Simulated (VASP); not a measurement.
# FeGe (Pm-3m) in VASP: single point with r2SCAN

Aim: the single point of FeGe with r2SCAN.

All numbers are computed with VASP 6.6.1; they aren't measurements. Logs are shortened: lines on timing, memory, paths and dates and some standing lists are left out, and cuts for length are marked.

## Step 1: The cell of the first run

Symmetry: Pm-3m, No. 221, cubic system. The conventional cell has a = 2.937 Å, b = 2.937 Å, c = 2.937 Å, α = 90.00°, β = 90.00°, γ = 90.00°. Ge (site symmetry m-3m) has 8 Fe at 2.54 Å and 6 Ge at 2.94 Å within 3.4 Å. Within 3.4 Å of Fe (site symmetry m-3m) lie 8 Ge at 2.54 Å and 6 Fe at 2.94 Å.

## Step 2: Single point, r2SCAN, collinear spin

Contents of POSCAR:

```
FeGe
1.0
    2.9365792568      0.0000000000      0.0000000000
    0.0000000000      2.9365792568      0.0000000000
    0.0000000000      0.0000000000      2.9365792568
Ge Fe
1 1
Direct
    0.5000000000      0.5000000000      0.5000000000
    0.0000000000      0.0000000000      0.0000000000
```

Contents of INCAR.step1:

```
PREC = Accurate
ENCUT = 520
ISMEAR = 0
SIGMA = 0.1
LREAL = F
LASPH = T
NELM = 150
ISPIN = 2
MAGMOM = -0.16 2.1
LMAXMIX = 4
NBANDS = 22
GGA = PE
ALGO = Normal
EDIFF = 1E-4
LWAVE = T
LCHARG = F
```

Contents of INCAR.step2:

```
PREC = Accurate
ENCUT = 520
EDIFF = 1E-6
ISMEAR = 0
SIGMA = 0.1
LREAL = F
LASPH = T
NELM = 150
ALGO = Normal
ISIF = 2
LWAVE = F
LCHARG = F
ISPIN = 2
MAGMOM = -0.16 2.1
LORBIT = 11
LMAXMIX = 4
METAGGA = R2SCAN
LMIXTAU = T
NBANDS = 22
ISTART = 1
```

Contents of KPOINTS:

```
Automatic mesh
0
Gamma
  14 14 14
```

Potentials or basis: VASP PAW PBE potentials, release 64 (Ge_d, Fe).

The run is started by

```console
$ cat potpaw_PBE.64/Ge_d/POTCAR potpaw_PBE.64/Fe/POTCAR > POTCAR
$ cp INCAR.step1 INCAR
$ mpirun -np 1 vasp_std > vasp.out
$ cp INCAR.step2 INCAR
$ mpirun -np 1 vasp_std > vasp.out
```

OUTCAR:

```text
PREC = Accurate
   ENCUT = 520
   EDIFF = 1E-6
   ISMEAR = 0
   LREAL = F
   LASPH = T
   NELM = 150
   ISIF = 2
   ISPIN = 2
   LORBIT = 11
   METAGGA = R2SCAN
   ISTART = 1

 ion  position               nearest neighbor table
   1  0.500  0.500  0.500-   2 2.54   2 2.54   2 2.54   2 2.54   2 2.54   2 2.54   2 2.54   2 2.54

   2  0.000  0.000  0.000-   1 2.54   1 2.54   1 2.54   1 2.54   1 2.54   1 2.54   1 2.54   1 2.54

  LATTYP: Found a simple cubic cell.
 ALAT       =     2.9365792568

  Lattice vectors:

 A1 = (   2.9365792568,   0.0000000000,   0.0000000000)
 A2 = (   0.0000000000,   2.9365792568,   0.0000000000)
 A3 = (   0.0000000000,   0.0000000000,   2.9365792568)

Analysis of symmetry for initial positions (statically):
=====================================================================
 Subroutine PRICEL returns:
 Original cell was already a primitive cell.

 Routine SETGRP: Setting up the symmetry group for a
 simple cubic supercell.

 Subroutine GETGRP returns: Found 48 space group operations
 (whereof 48 operations were pure point group operations)
 out of a pool of 48 trial point group operations.

The static configuration has the point symmetry O_h .

Analysis of symmetry for dynamics (positions and initial velocities):
=====================================================================
 Subroutine PRICEL returns:
 Original cell was already a primitive cell.

 Routine SETGRP: Setting up the symmetry group for a
 simple cubic supercell.

 Subroutine GETGRP returns: Found 48 space group operations
 (whereof 48 operations were pure point group operations)
 out of a pool of 48 trial point group operations.

The dynamic configuration has the point symmetry O_h .

Analysis of structural, dynamic, and magnetic symmetry:
=====================================================================
 Subroutine PRICEL returns:
 Original cell was already a primitive cell.

 Routine SETGRP: Setting up the symmetry group for a
 simple cubic supercell.

 Subroutine GETGRP returns: Found 48 space group operations
 (whereof 48 operations were pure point group operations)
 out of a pool of 48 trial point group operations.

The overall configuration has the point symmetry O_h .

 Subroutine INISYM returns: Found 48 space group operations
 (whereof 48 operations are pure point group operations),
 and found     1 'primitive' translations

----------------------------------------------------------------------------------------

                                     Primitive cell

  volume of cell :      25.3236

  direct lattice vectors                    reciprocal lattice vectors
     2.936579257  0.000000000  0.000000000     0.340532270  0.000000000  0.000000000
     0.000000000  2.936579257  0.000000000     0.000000000  0.340532270  0.000000000
     0.000000000  0.000000000  2.936579257     0.000000000  0.000000000  0.340532270

  length of vectors
     2.936579257  2.936579257  2.936579257     0.340532270  0.340532270  0.340532270

  position of ions in fractional coordinates (direct lattice)
     0.500000000  0.500000000  0.500000000
     0.000000000  0.000000000  0.000000000

  ion indices of the primitive-cell ions
   primitive index   ion index
                 1           1
                 2           2

----------------------------------------------------------------------------------------

 KPOINTS: Automatic mesh

Automatic generation of k-mesh.
 Grid dimensions read from file:
 generate k-points for:   14   14   14

 Generating k-lattice:

  Cartesian coordinates                     Fractional coordinates (reciprocal lattice)
     0.024323734  0.000000000  0.000000000     0.071428571  0.000000000  0.000000000
     0.000000000  0.024323734  0.000000000     0.000000000  0.071428571  0.000000000
     0.000000000  0.000000000  0.024323734     0.000000000  0.000000000  0.071428571

  Length of vectors
     0.024323734  0.024323734  0.024323734

  Shift w.r.t. Gamma in fractional coordinates (k-lattice)
     0.000000000  0.000000000  0.000000000

 Subroutine IBZKPT returns following result:
 ===========================================

 Found    120 irreducible k-points:

 Following reciprocal coordinates:
            Coordinates               Weight
  0.000000  0.000000  0.000000      1.000000
  0.071429  0.000000  0.000000      6.000000
  0.142857  0.000000  0.000000      6.000000
  0.214286  0.000000  0.000000      6.000000
  0.285714  0.000000  0.000000      6.000000
  0.357143  0.000000  0.000000      6.000000
[... 16 lines left out ...]
  0.285714  0.214286  0.000000     24.000000
  0.357143  0.214286  0.000000     24.000000
 [... further k-points ...]
   k-points           NKPTS =    120   k-points in BZ     NKDIM =    120   number of bands    NBANDS=     22
   number of dos      NEDOS =    301   number of ions     NIONS =      2
   total plane-waves  NPLWV =  13824
   dimension x,y,z NGX =    24 NGY =   24 NGZ =   24
   dimension x,y,z NGXF=    48 NGYF=   48 NGZF=   48
   ions per type =               1   1
   NGX,Y,Z   is equivalent  to a cutoff of  13.59, 13.59, 13.59 a.u.
   NGXF,Y,Z  is equivalent  to a cutoff of  27.17, 27.17, 27.17 a.u.
 SYSTEM =  unknown system
   PREC   = accura    normal or accurate (medium, high low for compatibility)
   ISTART =      1    job   : 0-new  1-cont  2-samecut
   ICHARG =      0    charge: 1-file 2-atom 10-const
   ISPIN  =      2    spin polarized calculation?
   LNONCOLLINEAR =      F non collinear calculations
   LSORBIT =      F    spin-orbit coupling
   LASPH  =      T    aspherical Exc in radial PAW
   ENCUT  =  520.0 eV  38.22 Ry    6.18 a.u.   5.46  5.46  5.46*2*pi/ulx,y,z
   NELM   =    150;   NELMIN=  2; NELMDL=  0     # of ELM steps
   EDIFF  = 0.1E-05   stopping-criterion for ELM
   LREAL  =      F    real-space projection
   EDIFFG = 0.1E-04   stopping-criterion for IOM
   NSW    =      0    number of steps for IOM
   IBRION =     -1    ionic relax: 0-MD 1-quasi-New 2-CG
   NFREE  =      0    steps in history (QN), initial steepest desc. (CG)
   ISIF   =      2    stress and relaxation
   ISYM   =      2    0-nonsym 1-usesym 2-fastsym
   POTIM  = 0.5000    time-step for ionic-motion
   TEBEG  =    0.0;   TEEND  =   0.0 temperature during run
   PSTRESS=    0.0 pullay stress
   NELECT =      22.0000    total number of electrons
   NUPDOWN=      -1.0000    fix difference up-down
   EMIN   =  10.00;   EMAX   =-10.00  energy-range for DOS
   EFERMI =   0.00;   METHOD = LEGACY
   ISMEAR =     0;   SIGMA  =   0.10  broadening in eV -4-tet -1-fermi 0-gaus
   EFERMI_NEDOS =   21; number of points for ismear=-14 and -15
   IALGO  =     38    algorithm
   IMIX   =      4    mixing-type and parameters
     AMIX     =   0.40;   BMIX     =  1.00
     AMIX_MAG =   1.60;   BMIX_MAG =  1.00
  volume/ion in A,a.u.               =      12.66        85.45
  Fermi-wavevector in a.u.,A,eV,Ry     =   1.562095  2.951931 33.200114  2.440140
  Thomas-Fermi vector in A             =   2.665063
   LORBIT       =     11    0 simple, 1 ext, 2 COOP (PROOUT), +10 PAW based schemes
   METAGGA = R2SCAN    functional components
   LHFCALC =     F    Hartree Fock is set to
   AEXX    =    0.0000 exact exchange contribution
   IVDW    =     0    specifies the selected vdW correction
   LEPSILON=     F    determine dielectric tensor
   LRPA    =     F    only Hartree local field effects (RPA)
 spin polarized calculation
 Gauss-broadening in eV      SIGMA  =   0.10
  energy-cutoff  :      520.00
  volume of cell :       25.32
 maximum number of plane-waves:       707
 NGX is ok and might be reduce to    24
   NGX = 11   NGY = 11   NGZ = 11

 number of electron      22.0000017 magnetization       0.0000042

 number of electron      22.0000017 magnetization      -0.0000007

 Free energy of the ion-electron system (eV)
  ---------------------------------------------------
  ext. energy  EPLUGINS =         0.00000000
  ---------------------------------------------------
  free energy    TOTEN  =       -27.55419538 eV

  energy without entropy =      -27.55180825  energy(sigma->0) =      -27.55300182

 E-fermi :   8.3538     XC(G=0): -14.3299

 val. band max:        8.3426523781   @ k =   0.4286   0.4286   0.4286
 cond. band min:       8.3636652644   @ k =   0.5000   0.4286   0.4286
 fundamental gap:      0.0210128863
 Fermi energy:         8.3538105073

 spin component 1

 k-point     1 :       0.0000    0.0000    0.0000
  band No.  band energies     occupation
      1     -17.3954      1.00000
      2     -17.3954      1.00000
      3     -17.2768      1.00000
      4     -17.2768      1.00000
      5     -17.2768      1.00000
      6      -5.8895      1.00000
[... 14 lines left out ...]
     21      31.8849      0.00000
     22      31.8849      0.00000

 k-point     2 :       0.0714    0.0000    0.0000
  band No.  band energies     occupation
      1     -17.3949      1.00000
      2     -17.3897      1.00000
      3     -17.2785      1.00000
      4     -17.2785      1.00000
      5     -17.2765      1.00000
      6      -5.7963      1.00000
[... 14 lines left out ...]
     21      30.9374      0.00000
     22      31.3018      0.00000

 k-point     3 :       0.1429    0.0000    0.0000
  band No.  band energies     occupation
      1     -17.3934      1.00000
      2     -17.3737      1.00000
      3     -17.2834      1.00000
      4     -17.2834      1.00000
      5     -17.2757      1.00000
      6      -5.5180      1.00000
[... 14 lines left out ...]
     21      29.2581      0.00000
     22      31.5909      0.00000
[... 476 lines left out ...]
 k-point    23 :       0.2857    0.2143    0.0000
  band No.  band energies     occupation
      1     -17.3629      1.00000
      2     -17.3179      1.00000
      3     -17.3027      1.00000
      4     -17.2982      1.00000
      5     -17.2885      1.00000
      6      -3.6718      1.00000
[... 14 lines left out ...]
     21      27.3702      0.00000
     22      29.7492      0.00000

 k-point    24 :       0.3571    0.2143    0.0000
  band No.  band energies     occupation
      1     -17.3596      1.00000
      2     -17.3269      1.00000
      3     -17.3056      1.00000
      4     -17.2882      1.00000
      5     -17.2810      1.00000
      6      -2.9601      1.00000
[... 14 lines left out ...]
     21      29.1262      0.00000
     22      30.6176      0.00000

 [... further k-points ...]

 spin component 2

 k-point     1 :       0.0000    0.0000    0.0000
  band No.  band energies     occupation
      1     -17.3954      1.00000
      2     -17.3954      1.00000
      3     -17.2768      1.00000
      4     -17.2768      1.00000
      5     -17.2768      1.00000
      6      -5.8895      1.00000
[... 14 lines left out ...]
     21      31.8849      0.00000
     22      31.8849      0.00000

 k-point     2 :       0.0714    0.0000    0.0000
  band No.  band energies     occupation
      1     -17.3949      1.00000
      2     -17.3897      1.00000
      3     -17.2785      1.00000
      4     -17.2785      1.00000
      5     -17.2765      1.00000
      6      -5.7963      1.00000
[... 14 lines left out ...]
     21      30.9374      0.00000
     22      31.3018      0.00000

 k-point     3 :       0.1429    0.0000    0.0000
  band No.  band energies     occupation
      1     -17.3934      1.00000
      2     -17.3737      1.00000
      3     -17.2834      1.00000
      4     -17.2834      1.00000
      5     -17.2757      1.00000
      6      -5.5180      1.00000
[... 14 lines left out ...]
     21      29.2581      0.00000
     22      31.5909      0.00000
[... 476 lines left out ...]
 k-point    23 :       0.2857    0.2143    0.0000
  band No.  band energies     occupation
      1     -17.3629      1.00000
      2     -17.3179      1.00000
      3     -17.3027      1.00000
      4     -17.2982      1.00000
      5     -17.2885      1.00000
      6      -3.6718      1.00000
[... 14 lines left out ...]
     21      27.3702      0.00000
     22      29.7492      0.00000

 k-point    24 :       0.3571    0.2143    0.0000
  band No.  band energies     occupation
      1     -17.3595      1.00000
      2     -17.3269      1.00000
      3     -17.3056      1.00000
      4     -17.2882      1.00000
      5     -17.2810      1.00000
      6      -2.9601      1.00000
[... 14 lines left out ...]
     21      29.1262      0.00000
     22      30.6176      0.00000

 [... further k-points ...]

------------------------ aborting loop because EDIFF is reached ----------------------------------------

  FORCE on cell =-STRESS in cart. coord.  units (eV):
  Direction    XX          YY          ZZ          XY          YZ          ZX
  --------------------------------------------------------------------------------------
  -------------------------------------------------------------------------------------
  Total       -2.2261997     -2.2261997     -2.2261997      0.0000000      0.0000000     -0.0000000
  in kB     -140.8476214   -140.8476214   -140.8476214      0.0000000      0.0000000     -0.0000000
  external PRESSURE =    -140.8476214 kB  Pullay stress =       0.0000000 kB

 VOLUME and BASIS-vectors are now :
 -----------------------------------------------------------------------------
  energy-cutoff  :      520.00
  volume of cell :       25.32
      direct lattice vectors                 reciprocal lattice vectors
     2.936579257  0.000000000  0.000000000     0.340532270  0.000000000  0.000000000
     0.000000000  2.936579257  0.000000000     0.000000000  0.340532270  0.000000000
     0.000000000  0.000000000  2.936579257     0.000000000  0.000000000  0.340532270

 POSITION                                       TOTAL-FORCE (eV/Angst)
 -----------------------------------------------------------------------------------
      1.46829      1.46829      1.46829         0.000000      0.000000      0.000000
      0.00000      0.00000      0.00000         0.000000      0.000000      0.000000
 -----------------------------------------------------------------------------------
    total drift:                                0.000000      0.000000     -0.000000

  FREE ENERGIE OF THE ION-ELECTRON SYSTEM (eV)
  ---------------------------------------------------
  free  energy   TOTEN  =       -27.5541953836 eV

  energy  without entropy=      -27.5518082537  energy(sigma->0) =      -27.55300182

 total charge

# of ion       s       p       d       tot
------------------------------------------
    1        1.082   1.195  10.128  12.405
    2        0.368   0.463   6.497   7.328
--------------------------------------------------
tot          1.449   1.658  16.626  19.733

 magnetization (x)

# of ion       s       p       d       tot
------------------------------------------
    1       -0.000  -0.000   0.000  -0.000
    2        0.000  -0.000  -0.000  -0.000
--------------------------------------------------
tot         -0.000  -0.000  -0.000  -0.000
```

Run time: 2.7 min. Hardware: 1 thread of Intel Xeon 6975P-C (Granite Rapids), shared host; peak memory 0.23 GiB.

Results:

| Property | Result |
| --- | --- |
| Free energy | -27.5542 eV |
| Pressure | -14.1 GPa |
| Band gap on the k mesh | zero (filled and empty bands overlap) |
| Net moment | 0.00 μB per cell |
| Valence electrons inside the program's atomic spheres | Ge 12.40; Fe 7.33 |

Caveat: the cell stands under tension; the moments typed at the start vanished in this run; the PAW data sets were made with another functional, which shifts forces and pressure a little.

The gap in the log of VASP goes by the Fermi energy; the results here count the filled bands.